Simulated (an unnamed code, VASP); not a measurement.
# One calculation of Sb, two programs

INCAR

```
  ALGO = Normal
  EDIFF = 1E-6
  ENCUT = 500
  GGA = PS
  GGA_COMPAT = F
  ISIF = 2
  ISMEAR = -1
  LASPH = T
  LCHARG = F
  LREAL = F
  LWAVE = F
  NBANDS = 8
  NELM = 120
  PREC = Accurate
  SIGMA = 0.05
```

File KPOINTS:

```
k-points
0
Gamma
  8 8 8
```

The input POSCAR:

```
Sb
1.0
    3.1600000000     -0.0632000000      0.0000000000
   -0.0632000000      3.1600000000      0.0000000000
    0.0000000000      0.0000000000      3.1600000000
Sb
1
Direct
    0.0000000000      0.0000000000      0.0000000000
```

File input.yaml:

```yaml
crystal:
  lattice:
    - [3.16, -0.0632, 0.0]
    - [-0.0632, 3.16, 0.0]
    - [0.0, 0.0, 3.16]
  atoms:
    - { symbol: Sb, position: [0.0, 0.0, 0.0] }
kpoints:
  mp_grid: { grid: [8, 8, 8] }
  band_path:
    path:
      - [0.0, 0.0, 0.0]
      - [0.4807766244, 0.4807766244, 0.0]
      - [0.0, 0.5, 0.0]
      - [0.0, 0.5, 0.5]
      - [0.4807766244, 0.4807766244, 0.5]
      - [0.0, 0.0, 0.5]
      - [0.0, 0.0, 0.0]
      - [-0.5, 0.5, 0.0]
    npoints: 12
scf:
  occupations: { method: fermi_dirac, width: 0.05 }
hamiltonian:
  xc: pbesol
  pseudopotentials: { kind: all_electron, lapw: { basis_error: 0.001 } }
output:
  forces: true
  stress: true
  eigenvalues: true
```

Change from the starting cell: strain_shear_xy = -0.04.

Alike in both runs: functional PBEsol; k mesh 8 × 8 × 8; occupations fermi-dirac, width 0.05 eV; no spin polarisation.

|  | VASP | unnamed code |
| --- | --- | --- |
| version | VASP 6.6.1 | unnamed code |
| potentials or method | VASP PAW PBE potentials, release 64 (Sb), cutoff 500 eV | all-electron LAPW, scalar-relativistic |
| task | single point | band structure |

```csv
,VASP,unnamed code,unnamed code less VASP
gap on the k mesh at the Fermi level (eV),none,none,-
pressure (GPa),-4.7,-4.7,-0.03
"traceless stress, the component that is largest in VASP (GPa)",0.22,0.22,-0.001
```

VASP's potentials were made for PBE, not for PBEsol. A gap of «none» marks a metal or a gap that the smearing closes. The unnamed code ran all-electron here, and VASP with PAW potentials.

Neither program's run includes spin-orbit coupling.

Time and hardware:

- unnamed code: 9.4 s of wall time on 1 thread of an Arm Neoverse V1, started by `dft run input.yaml --threads 1 --pin off --max-ram 3072MiB --backend cpu --events-out ev --progress --plain --runs-dir out`.

Each run was timed once on a shared host, so it is rough. A time includes anything else that the run computed. The unnamed code was a development build. These times show the scale of the cost.
